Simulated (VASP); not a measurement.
# Al18H: single point with PBE

System: Al18H, a slab with vacuum.

```
Al H
1.0
     5.70709    0.00000    0.00000
    -1.42677    9.70148    0.00000
     0.00000    0.00000   20.29037
Al H
18 1
Direct
  0.26622 0.06489 0.19714
  0.76622 0.06489 0.19714
  0.33548 0.34192 0.24621
  0.83548 0.34192 0.24621
  0.14933 0.59733 0.25603
  0.64933 0.59733 0.25603
  0.46318 0.85274 0.26584
  0.96318 0.85274 0.26584
  0.03198 0.12771 0.31543
  0.53198 0.12771 0.31543
  0.09979 0.40422 0.37078
  0.59979 0.40422 0.37078
  0.41440 0.65967 0.37850
  0.91440 0.65967 0.37850
  0.22631 0.91108 0.38742
  0.72631 0.91108 0.38742
  0.29624 0.18141 0.43323
  0.79624 0.18141 0.43323
  0.29624 0.43141 0.43403
```

```yaml
Program: VASP 6.6.1
Task: single point
Functional: PBE
Potentials_or_basis: VASP PAW PBE potentials, release 64 (Al, H)
Cutoff: 520 eV
k_mesh: 5 × 3 × 1
Occupations: gaussian, width 0.1 eV
Spin: no spin polarisation
Dipole_correction: yes
Further_INCAR_settings: LREAL = Auto; ALGO = Normal; EDIFF = 1e-06; NBANDS = 42
```

```json
{
  "Largest force": "0.650 eV/Å",
  "Band gap on the k mesh": "zero (an odd number of electrons rules out a gap without spin polarisation)"
}
```

Forces in eV/Å, atoms in the order of the input:
```
Al  -0.007  0.132  0.059
Al   0.021  0.125  0.087
Al  -0.042  0.110  0.239
Al   0.010 -0.038  0.018
Al  -0.021 -0.138  0.140
Al   0.012 -0.067  0.087
Al   0.031 -0.059 -0.084
Al  -0.032 -0.091 -0.156
Al  -0.020  0.070  0.024
Al   0.075  0.006  0.010
Al  -0.547 -0.050 -0.348
Al   0.355  0.027 -0.106
Al   0.046  0.223 -0.047
Al  -0.090 -0.080  0.003
Al   0.024  0.009 -0.007
Al  -0.016  0.035 -0.051
Al  -0.056 -0.211  0.135
Al   0.003 -0.015 -0.013
H    0.255  0.012  0.009
```

Levels at points of the mesh, in eV from the Fermi level:
```
           k point  band 24  band 25  band 26  band 27  band 28  band 29  band 30  band 31  band 32  band 33
(0.00, 0.00, 0.00)    -1.17    -1.06    -0.98    -0.77    -0.59    -0.26     0.09     0.65     0.93     1.25
```

It took 19 min on 1 thread of Intel(R) Xeon(R) Platinum 8259CL CPU @ 2.50GHz (Skylake/Cascade Lake), with other jobs on the host, peak memory 1.1 GiB.
